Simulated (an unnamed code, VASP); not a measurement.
One calculation of Ta2SiOF2, two programs

```
Ta Si O F
1.0
     4.73728    0.00000    0.00000
     0.00000    4.73728    0.00000
     0.00000    0.00000    4.14008
Ta Si O F
2 1 1 2
Direct
  0.50000 0.00000 0.00000
  0.00000 0.50000 0.00000
  0.50000 0.50000 0.00000
  0.00000 0.00000 0.00000
  0.50000 0.00000 0.50000
  0.00000 0.50000 0.50000
```

Change from the starting cell: species swapped into the Nd2FeSi2Ru type (P-4m2, No. 115).

Alike in both runs: functional PBE; k mesh 8 × 8 × 10; occupations gaussian, width 0.1 eV; no spin polarisation.

The unnamed code relaxed the structure, and its values are those at the end. VASP's run is a single point on that final structure, the one shown.

|  | VASP | unnamed code |
| --- | --- | --- |
| version | VASP 6.6.1 | unnamed code |
| potentials or method | VASP PAW PBE potentials, release 64 (Ta_sv_GW, Si, O, F) | scalar-relativistic, plane waves, PAW |
| plane-wave cutoff (eV) | 700 | 420 |
| valence electrons in the cell | 50 | 50 |

The unnamed code gave:

| Property | Result |
| --- | --- |
| gap on the k mesh at the Fermi level (eV) | none |
| pressure (GPa) | 0.0 |

Question: Estimate VASP's values.

Answer: gap on the k mesh at the Fermi level (eV): none; pressure (GPa): -0.3.

A gap of «none» marks a metal or a gap that the smearing closes.

Neither program's run includes spin-orbit coupling.

Time and hardware:

- unnamed code: 80 s of wall time on 1 thread of an AMD EPYC (Zen 3), started by `dft run input.yaml --threads 1 --pin off --max-ram 2560MiB --backend cpu --events-out ev --progress --plain --runs-dir out`.

Each time is that of a single run on a host shared with other jobs, which can slow it. The unnamed code's time covers its whole relaxation, of 4 steps. The unnamed code was a development build.
